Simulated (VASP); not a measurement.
In3Se: single point with PBE

In3Se:

```
CELL_PARAMETERS angstrom
4.80376 0.00000 0.00000
0.00000 4.80376 0.00000
0.00000 0.00000 4.80376
ATOMIC_POSITIONS crystal
In 0.00000 0.50000 0.50000
In 0.50000 0.00000 0.50000
In 0.50000 0.50000 0.00000
Se 0.00000 0.00000 0.00000
```

- Program: VASP 6.6.1
- Task: single point
- Functional: PBE
- Potentials or basis: VASP PAW PBE potentials, release 64 (In_d, Se)
- Cutoff: 520 eV
- k mesh: 14 × 14 × 14
- Occupations: gaussian, width 0.1 eV
- Spin: no spin polarisation

```
Pressure               : -0.3 GPa
Band gap on the k mesh : zero (an odd number of electrons rules out a gap without spin polarisation)
```

Levels at points of the mesh, in eV from the Fermi level:
```tsv
k point	band 19	band 20	band 21	band 22	band 23	band 24	band 25	band 26
(0.00, 0.00, 0.00)	-3.25	-3.25	-2.22	-2.22	1.13	1.13	1.13	4.19
(0.50, 0.00, 0.00)	-2.44	-2.44	-1.68	-1.05	-0.09	-0.09	1.41	3.69
(0.50, 0.50, 0.00)	-5.68	-1.95	-0.84	-0.71	-0.71	1.39	1.79	1.79
(0.50, 0.50, 0.50)	-4.34	-4.14	-4.14	-4.14	-3.18	3.00	3.00	3.00
```

Run time: 2.3 min on 1 thread of Intel(R) Xeon(R) Platinum 8488C (Sapphire Rapids), on a shared host, peak memory 0.44 GiB.

Caveat: spin-orbit coupling is left out, which moves the levels of the heavy elements.
